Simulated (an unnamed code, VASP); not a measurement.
## Two plane-wave programs on Re

File INCAR:

```
SYSTEM = Re
PREC = Accurate
ENCUT = 560
EDIFF = 1E-7
ISMEAR = 1
SIGMA = 0.1
LREAL = .False.
LASPH = .True.
NELM = 120
ALGO = Normal
ISIF = 3
LWAVE = .False.
LCHARG = .False.
GGA = CA
IBRION = 2
NSW = 60
EDIFFG = -0.01
GGA_COMPAT = .False.
NELMIN = 4
```

Contents of KPOINTS:

```
Automatic mesh
0
Gamma
  11 11 6
  0 0 0
```

Contents of POSCAR:

```
Re
1.0
    2.7971304821      0.0000000000      0.0000000000
   -1.3985652410      2.4223860552      0.0000000000
    0.0000000000      0.0000000000      4.5168672541
Re
2
Direct
    0.6666666667      0.3333333333      0.7500000000
    0.3333333333      0.6666666667      0.2500000000
```

Contents of input.yaml:

```yaml
crystal:
  lattice:
    - [2.7971304821, 0.0, 0.0]
    - [-1.398565241, 2.4223860552, 0.0]
    - [0.0, 0.0, 4.5168672541]
  atoms:
    - { symbol: Re, position: [0.6666666667, 0.3333333333, 0.75] }
    - { symbol: Re, position: [0.3333333333, 0.6666666667, 0.25] }
hamiltonian:
  xc: lda
  pseudopotentials: { kind: paw }
kpoints:
  mp_grid: { grid: [11, 11, 6] }
scf:
  occupations: { method: methfessel_paxton, width: 0.1 }
output:
  forces: true
  stress: true
  eigenvalues: true
relax:
  f_tol: 0.01
  max_steps: 40
  cell: { stress_tol: 0.05 }
```

Change from the starting cell: volume scaled by 1.04.

Alike in both runs: task relaxation of cell and atoms; functional LDA; k mesh 11 × 11 × 6; occupations methfessel-paxton of order 1, width 0.1 eV; no spin polarisation.

|  | VASP | unnamed code |
| --- | --- | --- |
| version | VASP 6.6.1 | unnamed code |
| potentials or method | VASP PAW LDA potentials, release 64 (Re_sv_GW) | unnamed-code PAW |
| plane-wave cutoff (eV) | 560 | 420 |
| valence electrons in the cell | 30 | 30 |

VASP gave:

| Item | Value |
| --- | --- |
| gap on the k mesh at the Fermi level, each at its own relaxed structure (eV) | none |
| relaxed volume (Å³/atom) | 14.34 |
| relaxed length of the cell vector where the two differ most in proportion (Å) | 4.418 |

Estimate the unnamed code's values.

gap on the k mesh at the Fermi level, each at its own relaxed structure (eV): none; relaxed volume (Å³/atom): 14.33; relaxed length of the cell vector where the two differ most in proportion (Å): 4.416.

LDA's correlation is that of Perdew and Zunger in VASP and of Perdew and Wang (1992) in the unnamed code. A gap of «none» marks a metal or a gap that the smearing closes.

Spin-orbit coupling is off throughout. Noted on the unnamed code's run: the plane-wave basis is chosen anew once the cell has moved, so the energies of steps on either side of that aren't comparable.

Time and hardware:

|  | VASP | unnamed code |
| --- | --- | --- |
| wall time | not given | 7.9 s |
| run on | 1 core | 1 thread |
| processor | Intel Xeon Platinum 8259CL (Skylake/Cascade Lake) | Intel Xeon at 2.3 GHz |
| launch command | `mpirun -np 1 vasp_std > vasp.out` | `dft run input.yaml --threads 1 --pin off --max-ram 3584MiB --backend cpu --events-out ev --progress --plain --runs-dir out` |

Each run was timed once on a shared host, so it is rough. The unnamed code's time covers its whole relaxation, of 6 steps. The unnamed code was a development build. These times show the scale of the cost.
